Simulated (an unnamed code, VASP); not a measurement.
**Zn: VASP beside the unnamed code**

INCAR

```
SYSTEM = Zn
PREC = Accurate ; ENCUT = 520
EDIFF = 1E-6 ; ISMEAR = 0
SIGMA = 0.15 ; LREAL = .FALSE.
LASPH = .TRUE. ; NELM = 60
ALGO = Fast ; ISIF = 2
LWAVE = .FALSE. ; LCHARG = .TRUE.
GGA = PE ; LELF = .TRUE.
LVHAR = .TRUE. ; NBANDS = 12
```

File KPOINTS:

```
regular mesh
0
G
  22 22 22
  0 0 0
```

Contents of POSCAR:

```
Zn
1.0
    0.5685136398      2.3195823455      2.3195823455
    2.3195823455      0.5685136398      2.3195823455
    2.3195823455      2.3195823455      0.5685136398
Zn
1
Direct
    0.0000000000      0.0000000000      0.0000000000
```

Input for the unnamed code:

```yaml
crystal:
  lattice:
    - [0.5685136398, 2.3195823455, 2.3195823455]
    - [2.3195823455, 0.5685136398, 2.3195823455]
    - [2.3195823455, 2.3195823455, 0.5685136398]
  atoms:
    - { symbol: Zn, position: [0.0, 0.0, 0.0] }
basis:
  ecutwfc: 520.0
kpoints:
  mp_grid: { grid: [22, 22, 22] }
hamiltonian:
  xc: pbe
scf:
  occupations: { method: gaussian, width: 0.15 }
output:
  forces: true
  stress: true
  eigenvalues: true
```

Alike in both runs: task single point; functional PBE; k mesh 22 × 22 × 22; occupations gaussian, width 0.15 eV; no spin polarisation.

|  | VASP | unnamed code |
| --- | --- | --- |
| version | VASP 6.6.1 | unnamed code |
| potentials or method | VASP PAW PBE potentials, release 64 (Zn) | scalar-relativistic, plane waves, PAW |
| plane-wave cutoff (eV) | 520 | 520 |
| valence electrons in the cell | 12 | 12 |

The unnamed code gave:

* gap on the k mesh at the Fermi level (eV): none
* pressure (GPa): 7.3
* traceless stress, the component that is largest in VASP (GPa): -5.14

Problem. Estimate VASP's values.

Solution. gap on the k mesh at the Fermi level (eV): none; pressure (GPa): 7.2; traceless stress, the component that is largest in VASP (GPa): -5.34.

A gap of «none» marks a metal or a gap that the smearing closes.

Run times:

- unnamed code: 11 s of wall time on 1 thread of an Arm Neoverse V2, started by `dft run input.yaml --threads 1 --pin off --max-ram 2048MiB --backend cpu --events-out ev --progress --plain --runs-dir out`.

Each time is that of a single run on a host shared with other jobs, which can slow it. A time includes anything else that the run computed. The unnamed code was a development build.
